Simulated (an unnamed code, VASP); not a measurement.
Mg4TiN in VASP and in the unnamed code

INCAR

```
ALGO = Normal ; EDIFF = 1E-6
ENCUT = 520 ; GGA = PE
ISIF = 2 ; ISMEAR = 0
ISPIN = 2 ; LASPH = True
LCHARG = False ; LMAXMIX = 4
LORBIT = 11 ; LREAL = False
LWAVE = False ; MAGMOM = 0 0 0 0 1 0
NBANDS = 26 ; NELM = 150
PREC = Accurate ; SIGMA = 0.1
```

The input KPOINTS:

```
k-points
0
Gamma
  4 4 4
```

The input POSCAR:

```
Mg4TiN
1.0
    0.0000000000      3.7878860800      3.7878860800
    3.7878860800      0.0000000000      3.7878860800
    3.7878860800      3.7878860800      0.0000000000
Mg Ti N
4 1 1
Direct
    0.4027443000      0.4027443000      0.4027443000
    0.4027443000      0.4027443000      0.7917670900
    0.4027443000      0.7917670900      0.4027443000
    0.7917670900      0.4027443000      0.4027443000
    0.7500000000      0.7500000000      0.7500000000
    0.2500000000      0.2500000000      0.2500000000
```

Input for the unnamed code:

```yaml
crystal:
  lattice:
    - [0.0, 3.78788608, 3.78788608]
    - [3.78788608, 0.0, 3.78788608]
    - [3.78788608, 3.78788608, 0.0]
  atoms:
    - { symbol: Mg, position: [0.4027443, 0.4027443, 0.4027443] }
    - { symbol: Mg, position: [0.4027443, 0.4027443, 0.79176709] }
    - { symbol: Mg, position: [0.4027443, 0.79176709, 0.4027443] }
    - { symbol: Mg, position: [0.79176709, 0.4027443, 0.4027443] }
    - { symbol: Ti, position: [0.75, 0.75, 0.75], spin: 1.0 }
    - { symbol: "N", position: [0.25, 0.25, 0.25] }
basis:
  ecutwfc: 420
kpoints:
  mp_grid: { grid: [4, 4, 4] }
hamiltonian:
  xc: pbe
scf:
  occupations: { method: gaussian, width: 0.1 }
  lower_state_search: "off"
output:
  forces: true
  stress: true
  eigenvalues: true
  populations: true
magnetization:
  spin_polarized: true
```

Alike in both runs: task single point; functional PBE; k mesh 4 × 4 × 4; occupations gaussian, width 0.1 eV; collinear spin.

```csv
,VASP,unnamed code
version,VASP 6.6.1,unnamed code
potentials or method,"VASP PAW PBE potentials, release 64 (Mg, Ti_sv, N)","scalar-relativistic, plane waves, PAW"
plane-wave cutoff (eV),520,420
valence electrons in the cell,25,57
```

The unnamed code gave:

* gap on the k mesh at the Fermi level (eV): none
* rms of the force components (eV/Å): 5.925
* net moment per atom (μB): 0.17
* size of the moment on the site where the two differ most (μB): 0.96

Question: Estimate VASP's values.

Answer: gap on the k mesh at the Fermi level (eV): none; rms of the force components (eV/Å): 6.082; net moment per atom (μB): 0.17; size of the moment on the site where the two differ most (μB): 0.89.

Site moments also hang on the region over which each program counts them. Atom by atom the forces differ by 0.157 eV/Å (rms over components). A gap of «none» marks a metal or a gap that the smearing closes. VASP's potentials hold 25 valence electrons a cell and the unnamed code's 57, so a difference there can come from the potentials and not from the codes.

Cost of the runs:

- unnamed code: 9.6 s of wall time on 1 thread of an Intel Xeon Platinum 8259CL (Skylake/Cascade Lake), started by `dft run input.yaml --threads 1 --pin off --max-ram 2560MiB --backend cpu --events-out ev --progress --plain --runs-dir out`.

Each time is that of a single run on a shared host, so it is rough. A run may also have computed things that aren't shown. The unnamed code was a development build. These times show the scale of the cost.
